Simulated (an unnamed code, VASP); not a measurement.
**CoSi4Ru3 in VASP and in the unnamed code**

Contents of INCAR:

```
PREC     = Accurate       # precision mode
ENCUT    = 600            # plane-wave cutoff, eV
EDIFF    = 1E-7           # SCF threshold, eV
ISMEAR   = 0              # smearing method
SIGMA    = 0.1            # smearing width, eV
LREAL    = F              # projectors in reciprocal space
LASPH    = T              # aspherical terms in the spheres
NELM     = 150            # most SCF steps
ALGO     = Normal         # electronic algorithm
ISIF     = 3              # what is computed and relaxed
LWAVE    = F              # write WAVECAR
LCHARG   = F              # write CHGCAR
ISPIN    = 2              # spin polarisation
MAGMOM   = 0.52 0 0 0 0 0 0 0 # initial moments
LORBIT   = 11             # projections on sites
LMAXMIX  = 4              # l up to which the mixer works
GGA      = PE             # functional
IBRION   = 2              # ionic algorithm
NSW      = 100            # ionic steps
EDIFFG   = -0.01          # ionic threshold
KPAR     = 4
```

The input KPOINTS:

```
Automatic mesh
0
Gamma
  8 8 12
```

The input POSCAR:

```
CoSi4Ru3
1.0
    5.7886674350      0.0000000000      0.0000000000
    0.0000000000      5.7886674350      0.0000000000
    0.0000000000      0.0000000000      2.9318978769
Co Si Ru
1 4 3
Direct
    0.5000000000      0.5000000000      0.0000000000
    0.7439850947      0.7439850947      0.5000000000
    0.7439850947      0.2560149053      0.5000000000
    0.2560149053      0.7439850947      0.5000000000
    0.2560149053      0.2560149053      0.5000000000
    0.0000000000      0.0000000000      0.0000000000
    0.0000000000      0.5000000000      0.0000000000
    0.5000000000      0.0000000000      0.0000000000
```

Input for the unnamed code:

```yaml
crystal:
  lattice:
    - [5.788667435, 0.0, 0.0]
    - [0.0, 5.788667435, 0.0]
    - [0.0, 0.0, 2.9318978769]
  atoms:
    - { symbol: Co, position: [0.5, 0.5, 0.0], spin: 0.52 }
    - { symbol: Si, position: [0.7439850947, 0.7439850947, 0.5] }
    - { symbol: Si, position: [0.7439850947, 0.2560149053, 0.5] }
    - { symbol: Si, position: [0.2560149053, 0.7439850947, 0.5] }
    - { symbol: Si, position: [0.2560149053, 0.2560149053, 0.5] }
    - { symbol: Ru, position: [0.0, 0.0, 0.0] }
    - { symbol: Ru, position: [0.0, 0.5, 0.0] }
    - { symbol: Ru, position: [0.5, 0.0, 0.0] }
basis:
  ecutwfc: 420
kpoints:
  mp_grid: { grid: [8, 8, 12] }
hamiltonian:
  xc: pbe
scf:
  occupations: { method: gaussian, width: 0.1 }
output:
  forces: true
  stress: true
  eigenvalues: true
  populations: true
  write_density: true
  write_potential: true
  elf: true
  volumetric_format: npy
magnetization:
  spin_polarized: true
relax:
  adjacent_minimum: "off"
  f_tol: 0.01
  max_steps: 80
  cell: { stress_tol: 0.05 }
```

Alike in both runs: task relaxation of cell and atoms; functional PBE; k mesh 8 × 8 × 12; occupations gaussian, width 0.1 eV; collinear spin.

```csv
,VASP,unnamed code
version,VASP 6.6.1,unnamed code
potentials or method,"VASP PAW PBE potentials, release 64 (Co, Si, Ru_pv)","scalar-relativistic, plane waves, PAW"
plane-wave cutoff (eV),600,420
valence electrons in the cell,67,81
```

```tsv
	VASP	unnamed code	unnamed code less VASP
gap on the k mesh at the Fermi level, each at its own relaxed structure (eV)	none	none	-
net moment per atom (μB)	0.00	0.09	+0.088
size of the moment on the site where the two differ most (μB)	0.00	0.61	+0.614
relaxed volume (Å³/atom)	12.26	12.28	+0.020
relaxed length of the cell vector where the two differ most in proportion (Å)	2.920	2.924	+0.0039
```

Site moments also hang on the region over which each program counts them. A gap of «none» marks a metal or a gap that the smearing closes. VASP's potentials hold 67 valence electrons a cell and the unnamed code's 81, so a difference there can come from the potentials and not from the codes.

Time and hardware:

- unnamed code: 5.7 min of wall time on 1 thread of an AMD EPYC 7R43 (Zen 3), started by `dft run input.yaml --threads 1 --pin off --max-ram 2560MiB --backend cpu --events-out ev --progress --plain --runs-dir out`.

Each run was timed once on a host shared with other jobs, which can slow it. The unnamed code's time covers its whole relaxation, of 4 steps. The unnamed code was a development build.
